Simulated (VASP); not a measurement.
**Cd: electric field gradients with PBE**

The system is Cd.

```
CELL_PARAMETERS angstrom
3.06157 0.00000 0.00000
-1.53078 2.65139 0.00000
0.00000 0.00000 5.59178
ATOMIC_POSITIONS crystal
Cd 0.33333 0.66667 0.25000
Cd 0.66667 0.33333 0.77146
```

This cell differs from its parent crystal: atom 2 (Cd) moved by [0.0, 0.0, 0.12] A.

```json
{"Program": "VASP 6.6.1", "Task": "electric field gradients", "Functional": "PBE", "Potentials or basis": "VASP PAW PBE potentials, release 64 (Cd)", "Cutoff": "520 eV", "k mesh": "14 × 14 × 8", "Occupations": "fermi-dirac, width 0.05 eV", "Spin": "no spin polarisation", "Dipole correction": "no", "Further INCAR settings": "ALGO = Normal; EDIFF = 1e-08; NBANDS = 19"}
```

```json
{"Pressure": "0.5 GPa", "Largest force": "0.241 eV/Å", "Band gap on the k mesh": "zero (bands 12 and 13 overlap by 3.75 eV)", "Largest electric field gradient by atom": "Cd +57.2 V/Å²"}
```

Forces on the atoms (eV/Å):
```
Cd   0.000  0.000  0.241
Cd   0.000  0.000 -0.241
```

Levels at points of the mesh, in eV from the Fermi level:
| k point | band 9 | band 10 | band 11 | band 12 | band 13 | band 14 | band 15 | band 16 |
| --- | --- | --- | --- | --- | --- | --- | --- | --- |
| (0.00, 0.00, 0.00) | -8.57 | -8.44 | -8.44 | -2.72 | -2.69 | 11.16 | 13.80 | 13.80 |
| (0.50, 0.00, 0.00) | -8.24 | -8.21 | -2.31 | -1.99 | 2.06 | 3.03 | 3.03 | 5.19 |
| (0.00, 0.00, 0.50) | -8.51 | -8.51 | -7.34 | -6.78 | 3.74 | 4.45 | 14.19 | 14.34 |
| (0.50, 0.00, 0.50) | -8.23 | -8.22 | -1.47 | -1.47 | -0.13 | -0.08 | 8.04 | 8.39 |

Electric field gradients, principal values (V/Å²):
```csv
atom,least,middle,greatest (by size)
1 Cd,-28.588,-28.590,57.178
2 Cd,-28.588,-28.590,57.178
```

It took 41 s on 1 thread of Intel(R) Xeon(R) 6975P-C (Granite Rapids), on a shared host, peak memory 0.24 GiB.

Caveat: the cell differs from its parent crystal (atom 2 (Cd) moved by [0.0, 0.0, 0.12] A); without QUAD_EFG the Cq values of the log hold for a quadrupole moment of 1 mb, not for the nuclei.
